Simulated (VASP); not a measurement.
# Na4IN (F-43m) in VASP: further runs, part 2 of 2

VASP 6.6.1. Earlier steps stand in the parts before.

### 4 Relaxation of cell and atoms, PBE

This run uses another cell than the first one, of 21.33 Å³/atom.

File INCAR:

```
SYSTEM = Na4IN
  PREC = Accurate
  ENCUT = 600
  EDIFF = 1E-7
  ISMEAR = 0
  SIGMA = 0.15
  LREAL = .False.
  LASPH = .True.
  NELM = 120
  ALGO = Normal
  ISIF = 3
  LWAVE = .False.
  LCHARG = .False.
  GGA = PE
  IBRION = 2
  NSW = 36
  EDIFFG = -0.08
  GGA_COMPAT = .False.
  NELMIN = 4
```

File KPOINTS:

```
Automatic mesh
0
Gamma
  3 3 3
  0 0 0
```

File POSCAR:

```
Na4IN
1.0
    0.0000000000      3.9998158200      3.9998158200
    3.9998158200      0.0000000000      3.9998158200
    3.9998158200      3.9998158200      0.0000000000
Na I N
4 1 1
Direct
    0.1221060800      0.6259646400      0.6259646400
    0.6259646400      0.1221060800      0.6259646400
    0.6259646400      0.6259646400      0.1221060800
    0.6259646400      0.6259646400      0.6259646400
    0.2500000000      0.2500000000      0.2500000000
    0.0000000000      0.0000000000      0.0000000000
```

Potentials or basis: VASP PAW PBE potentials, release 64 (Na_pv, I, N).

Launch:

```sh
> cat potpaw_PBE.64/Na_pv/POTCAR potpaw_PBE.64/I/POTCAR potpaw_PBE.64/N/POTCAR > POTCAR
> mpirun -np 1 vasp_std > vasp.out
```

OUTCAR:

```text
SYSTEM = Na4IN
   PREC = Accurate
   ENCUT = 600
   EDIFF = 1E-7
   ISMEAR = 0
   LREAL = .False.
   LASPH = .True.
   NELM = 120
   ISIF = 3
   GGA = PE
   IBRION = 2
   NSW = 36
   EDIFFG = -0.08
   NELMIN = 4

 ion  position               nearest neighbor table
   1  0.122  0.626  0.626-
   2  0.626  0.122  0.626-
   3  0.626  0.626  0.122-
   4  0.626  0.626  0.626-
   5  0.250  0.250  0.250-
   6  0.000  0.000  0.000-

  LATTYP: Found a face centered cubic cell.
 ALAT       =     7.9996316400

  Lattice vectors:

 A1 = (   0.0000000000,   3.9998158200,   3.9998158200)
 A2 = (   3.9998158200,   0.0000000000,   3.9998158200)
 A3 = (   3.9998158200,   3.9998158200,   0.0000000000)

Analysis of symmetry for initial positions (statically):
=====================================================================
 Subroutine PRICEL returns:
 Original cell was already a primitive cell.

 Routine SETGRP: Setting up the symmetry group for a
 face centered cubic supercell.

 Subroutine GETGRP returns: Found 24 space group operations
 (whereof 24 operations were pure point group operations)
 out of a pool of 48 trial point group operations.

The static configuration has the point symmetry T_d .

Analysis of symmetry for dynamics (positions and initial velocities):
=====================================================================
 Subroutine PRICEL returns:
 Original cell was already a primitive cell.

 Routine SETGRP: Setting up the symmetry group for a
 face centered cubic supercell.

 Subroutine GETGRP returns: Found 24 space group operations
 (whereof 24 operations were pure point group operations)
 out of a pool of 48 trial point group operations.

The dynamic configuration has the point symmetry T_d .

 Subroutine INISYM returns: Found 24 space group operations
 (whereof 24 operations are pure point group operations),
 and found     1 'primitive' translations
[... 88 lines left out ...]
   ISIF   =      3    stress and relaxation
   ISYM   =      2    0-nonsym 1-usesym 2-fastsym
   POTIM  = 0.5000    time-step for ionic-motion
   TEBEG  =    0.0;   TEEND  =   0.0 temperature during run
   PSTRESS=    0.0 pullay stress
   NELECT =      40.0000    total number of electrons
   NUPDOWN=      -1.0000    fix difference up-down
   EMIN   =  10.00;   EMAX   =-10.00  energy-range for DOS
   EFERMI =   0.00;   METHOD = LEGACY
   ISMEAR =     0;   SIGMA  =   0.15  broadening in eV -4-tet -1-fermi 0-gaus
   EFERMI_NEDOS =   21; number of points for ismear=-14 and -15
   IALGO  =     38    algorithm
   IMIX   =      4    mixing-type and parameters
     AMIX     =   0.40;   BMIX     =  1.00
     AMIX_MAG =   1.60;   BMIX_MAG =  1.00
  volume/ion in A,a.u.               =      21.33       143.94
  Fermi-wavevector in a.u.,A,eV,Ry     =   1.110993  2.099473 16.793759  1.234306
  Thomas-Fermi vector in A             =   2.247551
   LORBIT       =      0    0 simple, 1 ext, 2 COOP (PROOUT), +10 PAW based schemes
   GGA     = PE    functional components
   LHFCALC =     F    Hartree Fock is set to
   AEXX    =    0.0000 exact exchange contribution
   IVDW    =     0    specifies the selected vdW correction
   LEPSILON=     F    determine dielectric tensor
   LRPA    =     F    only Hartree local field effects (RPA)
 conjugate gradient relaxation of ions
 non-spin polarized calculation
 Gauss-broadening in eV      SIGMA  =   0.15
  energy-cutoff  :      600.00
  volume of cell :      127.98
 maximum number of plane-waves:      4279
 NGX is ok and might be reduce to    48
   NGX = 23   NGY = 23   NGZ = 23

--------------------------------------- Ionic step        1  -------------------------------------------

 number of electron      40.0000017 magnetization

 Free energy of the ion-electron system (eV)
  ---------------------------------------------------
  ext. energy  EPLUGINS =         0.00000000
  ---------------------------------------------------
  free energy    TOTEN  =       -11.07538084 eV

  energy without entropy =      -11.05486986  energy(sigma->0) =      -11.06512535

------------------------ aborting loop because EDIFF is reached ----------------------------------------

  FORCE on cell =-STRESS in cart. coord.  units (eV):
  Direction    XX          YY          ZZ          XY          YZ          ZX
  --------------------------------------------------------------------------------------
  -------------------------------------------------------------------------------------
  Total        2.4197900      2.4197900      2.4197900      0.0000000      0.0000000      0.0000000
  in kB       30.2927210     30.2927210     30.2927210      0.0000000      0.0000000      0.0000000
  external PRESSURE =      30.2927210 kB  Pullay stress =       0.0000000 kB
[... 67 lines left out ...]
--------------------------------------- Ionic step        3  -------------------------------------------

 number of electron      39.9999995 magnetization

 Free energy of the ion-electron system (eV)
  ---------------------------------------------------
  ext. energy  EPLUGINS =         0.00000000
  ---------------------------------------------------
  free energy    TOTEN  =       -11.27135768 eV

  energy without entropy =      -11.23243639  energy(sigma->0) =      -11.25189703

 E-fermi :   2.3752     XC(G=0):  -8.0091

 val. band max:        2.2397124059   @ k =   0.3333   0.3333   0.0000
 cond. band min:       2.5103816765   @ k =   0.3333   0.0000   0.0000
 fundamental gap:      0.2706692706
 Fermi energy:         2.3752273103

 k-point     1 :       0.0000    0.0000    0.0000
  band No.  band energies     occupation
      1     -23.3727      2.00000
      2     -23.1809      2.00000
      3     -23.1809      2.00000
      4     -23.1809      2.00000
      5     -23.0829      2.00000
      6     -23.0829      2.00000
[... 130 lines left out ...]
  FREE ENERGIE OF THE ION-ELECTRON SYSTEM (eV)
  ---------------------------------------------------
  free  energy   TOTEN  =       -11.2713576769 eV

  energy  without entropy=      -11.2324363887  energy(sigma->0) =      -11.25189703

 reached required accuracy - stopping structural energy minimisation
```

CONTCAR:

```text
Na4IN
   1.00000000000000
     0.0000000000000000    4.2045397444244941    4.2045397444244941
     4.2045397444244941    0.0000000000000000    4.2045397444244941
     4.2045397444244941    4.2045397444244941    0.0000000000000000
  Na              I               N
     4     1     1
Direct
     0.1189321396212251    0.6270226201262582    0.6270226201262582
     0.6270226201262582    0.1189321396212251    0.6270226201262582
     0.6270226201262582    0.6270226201262582    0.1189321396212251
     0.6270226201262582    0.6270226201262582    0.6270226201262582
     0.2500000000000000    0.2500000000000000    0.2500000000000000
     0.0000000000000000    0.0000000000000000    0.0000000000000000

  0.00000000E+00  0.00000000E+00  0.00000000E+00
  0.00000000E+00  0.00000000E+00  0.00000000E+00
  0.00000000E+00  0.00000000E+00  0.00000000E+00
  0.00000000E+00  0.00000000E+00  0.00000000E+00
  0.00000000E+00  0.00000000E+00  0.00000000E+00
  0.00000000E+00  0.00000000E+00  0.00000000E+00
```

Run time: 2.2 min. Hardware: 1 thread of Intel Xeon (Emerald Rapids), shared host; peak memory 0.34 GiB.

What came out:

| Property | Result |
| --- | --- |
| Free energy | -11.2714 eV |
| Relaxed volume | 24.78 Å³/atom |
| Relaxed cell | a = 5.946 Å, b = 5.946 Å, c = 5.946 Å, α = 60.00°, β = 60.00°, γ = 60.00° |
| Space group after relaxing (to 0.1 Å) | F-43m (No. 216) |
| Energy gained by relaxing | 32.7 meV/atom |
| Ionic steps | 3 |
| Pressure after relaxing | 0.3 GPa |
| Largest force after relaxing | 0.006 eV/Å |
| Band gap on the k mesh | zero (bands 20 and 21 overlap by 0.32 eV) |

Forces in eV/Å, atoms in the order of the input:
```
Na  -0.003  0.003  0.003
Na   0.003 -0.003  0.003
Na   0.003  0.003 -0.003
Na  -0.003 -0.003 -0.003
I    0.000  0.000  0.000
N    0.000  0.000  0.000
```

Step by step:
```tsv
step	energy change (eV)	largest force (eV/Å)	pressure (GPa)	volume (Å³)
1	0.0000	0.1169	3.03	127.98
2	-0.1149	0.0652	1.78	135.60
3	-0.1960	0.0058	0.29	148.66
```

Final structure:
```yaml
crystal:
  lattice:
    - [0.00000, 4.20454, 4.20454]
    - [4.20454, 0.00000, 4.20454]
    - [4.20454, 4.20454, 0.00000]
  atoms:
    - { symbol: Na, position: [0.11893, 0.62702, 0.62702] }
    - { symbol: Na, position: [0.62702, 0.11893, 0.62702] }
    - { symbol: Na, position: [0.62702, 0.62702, 0.11893] }
    - { symbol: Na, position: [0.62702, 0.62702, 0.62702] }
    - { symbol: I, position: [0.25000, 0.25000, 0.25000] }
    - { symbol: N, position: [0.00000, 0.00000, 0.00000] }
```

Caveat: the k points lie up to 0.43 Å⁻¹ apart in the final cell; the volume moved by over 15 % at a fixed basis, so the end points are rough; semilocal functionals underestimate gaps, and a narrow one can read as zero; spin-orbit coupling is left out, which moves the levels of the heavy elements.

### 5 Summary

| cell | gap on the mesh (eV) | pressure (GPa) | relaxed volume (Å³/atom) | largest force (eV/Å) |
| --- | --- | --- | --- | --- |
| relaxed from a = 5.897 Å, angles 60.0°, 6 atoms, atomic positions A | none | 0.1 | 25.07 | 0.01 |
| relaxed from a = 5.610 Å, angles 60.0°, 6 atoms, atomic positions B | none | 0.4 | 24.57 | 0.02 |
| relaxed from a = 5.657 Å, angles 60.0°, 6 atoms, atomic positions C | none | 0.3 | 24.78 | 0.01 |

Alike in all rows: task relaxation of cell and atoms; level PBE; potentials or basis VASP PAW PBE potentials, release 64 (Na_pv, I, N); no spin polarisation; k mesh 3 × 3 × 3; cutoff (eV) 600; smearing gaussian 0.15 eV.

Caveats: all runs use coarse meshes; semilocal functionals underestimate gaps, and a narrow one can read as zero; spin-orbit coupling is left out, which moves the levels of the heavy elements; the volume moved by over 15 % at a fixed basis, so the end points are rough (at least some runs).

Absolute energies hang on the potentials; compare differences alone.

The gap in the log of VASP goes by the Fermi energy; the results here count the filled bands.